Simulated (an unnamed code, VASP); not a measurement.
## One calculation of Li2ScAgC6N6, two programs

File INCAR:

```
ALGO = Normal ; EDIFF = 1E-6
ENCUT = 520 ; GGA = PE
ISIF = 2 ; ISMEAR = 0
LASPH = True ; LCHARG = False
LREAL = Auto ; LWAVE = False
NBANDS = 55 ; NELM = 100
PREC = Accurate ; SIGMA = 0.1
```

File KPOINTS:

```
k-points
0
Gamma
  4 4 4
```

Contents of POSCAR:

```
Li2ScAgC6N6
1.0
    0.0000000000      5.3120000000      5.3120000000
    5.3120000000      0.0000000000      5.3120000000
    5.3120000000      5.3120000000      0.0000000000
Li Sc Ag C N
2 1 1 6 6
Direct
    0.2500000000      0.2500000000      0.2500000000
    0.7500000000      0.7500000000      0.7500000000
    0.0000000000      0.0000000000      0.0000000000
    0.5000000000      0.5000000000      0.5000000000
    0.8096762000      0.1903238000      0.1903238000
    0.1903238000      0.8096762000      0.1903238000
    0.1903238000      0.1903238000      0.8096762000
    0.1903238000      0.8096762000      0.8096762000
    0.8096762000      0.1903238000      0.8096762000
    0.8096762000      0.8096762000      0.1903238000
    0.6995481900      0.3004518100      0.3004518100
    0.3004518100      0.6995481900      0.3004518100
    0.3004518100      0.3004518100      0.6995481900
    0.3004518100      0.6995481900      0.6995481900
    0.6995481900      0.3004518100      0.6995481900
    0.6995481900      0.6995481900      0.3004518100
```

Input for the unnamed code:

```yaml
crystal:
  lattice:
    - [0.0, 5.312, 5.312]
    - [5.312, 0.0, 5.312]
    - [5.312, 5.312, 0.0]
  atoms:
    - { symbol: Li, position: [0.25, 0.25, 0.25] }
    - { symbol: Li, position: [0.75, 0.75, 0.75] }
    - { symbol: Sc, position: [0.0, 0.0, 0.0] }
    - { symbol: Ag, position: [0.5, 0.5, 0.5] }
    - { symbol: C, position: [0.8096762, 0.1903238, 0.1903238] }
    - { symbol: C, position: [0.1903238, 0.8096762, 0.1903238] }
    - { symbol: C, position: [0.1903238, 0.1903238, 0.8096762] }
    - { symbol: C, position: [0.1903238, 0.8096762, 0.8096762] }
    - { symbol: C, position: [0.8096762, 0.1903238, 0.8096762] }
    - { symbol: C, position: [0.8096762, 0.8096762, 0.1903238] }
    - { symbol: "N", position: [0.69954819, 0.30045181, 0.30045181] }
    - { symbol: "N", position: [0.30045181, 0.69954819, 0.30045181] }
    - { symbol: "N", position: [0.30045181, 0.30045181, 0.69954819] }
    - { symbol: "N", position: [0.30045181, 0.69954819, 0.69954819] }
    - { symbol: "N", position: [0.69954819, 0.30045181, 0.69954819] }
    - { symbol: "N", position: [0.69954819, 0.69954819, 0.30045181] }
basis:
  ecutwfc: 420
kpoints:
  mp_grid: { grid: [4, 4, 4] }
hamiltonian:
  xc: pbe
scf:
  occupations: { method: gaussian, width: 0.1 }
  lower_state_search: "off"
output:
  forces: true
  stress: true
  eigenvalues: true
```

Alike in both runs: task single point; functional PBE; k mesh 4 × 4 × 4; occupations gaussian, width 0.1 eV; no spin polarisation.

```csv
,VASP,unnamed code
version,VASP 6.6.1,unnamed code
potentials or method,"VASP PAW PBE potentials, release 64 (Li_sv, Sc_sv, Ag, C, N)","scalar-relativistic, plane waves, PAW"
plane-wave cutoff (eV),520,420
valence electrons in the cell,82,90
```

```tsv
	VASP	unnamed code	unnamed code less VASP
gap on the k mesh at the Fermi level (eV)	0.11	0.11	+0.005
least direct gap on the mesh (eV)	0.11	0.11	+0.005
rms of the force components (eV/Å)	1.169	1.352	+0.1835
```

Atom by atom the forces differ by 0.197 eV/Å (rms over components). VASP's potentials hold 82 valence electrons a cell and the unnamed code's 90, so a difference there can come from the potentials and not from the codes.

Noted on VASP's run: the cutoff is under 1.25 times that of the potentials, so the pressure is a little rough; the standard files for N, O and F lose accuracy on very short bonds.

How long it took:

- unnamed code: 5.9 s of wall time on 1 thread of an AMD EPYC 9R45 (Zen 5), started by `dft run input.yaml --threads 1 --pin off --max-ram 2560MiB --backend cpu --events-out ev --progress --plain --runs-dir out`.

Each run was timed once on a shared host, so it is rough. A run may also have computed things that aren't shown. The unnamed code was a development build. These times show the scale of the cost.
